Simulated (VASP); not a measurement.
Wanted: the native input for a VASP 6.6.1 run.

| Quantity | Value |
| --- | --- |
| Task | single point |
| Functional | r2SCAN |
| Potentials or basis | VASP PAW PBE potentials, release 64 (Ru_pv, Se) |
| Cutoff | 550 eV |
| k mesh | 6 × 6 × 6 |
| Occupations | gaussian, width 0.05 eV |
| Spin | collinear spin |
| Starting moments | [2.05, -0.11] μB |
| Hubbard terms | Ru d U = 2.0 eV |
| Dipole correction | no |
| Further INCAR settings | ALGO = Normal; EDIFF = 1e-06; NBANDS = 21 |

Crystal: RuSe.

```xyz
2
Lattice="3.1877 0.0000 0.0000 0.0000 3.1877 0.0000 0.0000 0.0000 3.1877" Properties=species:S:1:pos:R:3 pbc="T T T"
Ru    0.0000    0.0000    0.0000
Se    1.5938    1.5938    1.5938
```

One way to write it, as run:

POSCAR

```
RuSe
1.0
    3.1876923100      0.0000000000      0.0000000000
    0.0000000000      3.1876923100      0.0000000000
    0.0000000000      0.0000000000      3.1876923100
Ru Se
1 1
Direct
    0.0000000000      0.0000000000      0.0000000000
    0.5000000000      0.5000000000      0.5000000000
```

INCAR.step1

```
SYSTEM = RuSe
  PREC = Accurate
  ENCUT = 550
  ISMEAR = 0
  SIGMA = 0.05
  LREAL = .FALSE.
  LASPH = .TRUE.
  NELM = 200
  ISPIN = 2
  MAGMOM = 2.05 -0.11
  LMAXMIX = 4
  LDAU = .TRUE.
  LDAUTYPE = 2
  LDAUL = 2 -1
  LDAUU = 2 0
  LDAUJ = 0 0
  NBANDS = 21
  GGA = PE
  ALGO = Normal
  EDIFF = 1E-5
  LWAVE = .TRUE.
  LCHARG = .FALSE.
  GGA_COMPAT = .FALSE.
```

INCAR.step2

```
SYSTEM = RuSe
  PREC = Accurate
  ENCUT = 550
  EDIFF = 1E-6
  ISMEAR = 0
  SIGMA = 0.05
  LREAL = .FALSE.
  LASPH = .TRUE.
  NELM = 200
  ALGO = Normal
  ISIF = 2
  LWAVE = .FALSE.
  LCHARG = .FALSE.
  ISPIN = 2
  MAGMOM = 2.05 -0.11
  LORBIT = 11
  LMAXMIX = 4
  LDAU = .TRUE.
  LDAUTYPE = 2
  LDAUL = 2 -1
  LDAUU = 2 0
  LDAUJ = 0 0
  LDAUPRINT = 1
  METAGGA = R2SCAN
  LMIXTAU = .TRUE.
  NBANDS = 21
  ISTART = 1
  GGA_COMPAT = .FALSE.
```

KPOINTS

```
regular mesh
0
G
  6 6 6
  0 0 0
```

Potentials or basis: VASP PAW PBE potentials, release 64 (Ru_pv, Se).

Run with:

```sh
$ cat potpaw_PBE.64/Ru_pv/POTCAR potpaw_PBE.64/Se/POTCAR > POTCAR
$ cp INCAR.step1 INCAR
$ mpirun -np 1 vasp_std > vasp.out
$ cp INCAR.step2 INCAR
$ mpirun -np 1 vasp_std > vasp.out
```

Results of the run:

| Quantity | Value |
| --- | --- |
| Pressure | -7.5 GPa |
| Net moment | 1.45 μB per cell |
| Site moments | Ru +1.51; Se -0.02 μB |
| Valence electrons inside the program's atomic spheres | Ru 12.46; Se 3.81 |

Caveat: the cell stands under tension; the PAW data sets were made with another functional, which shifts forces and pressure a little.

Run time: 56 s on 1 thread of Intel(R) Xeon(R) Processor (Emerald Rapids) (shared host), peak memory 0.17 GiB.
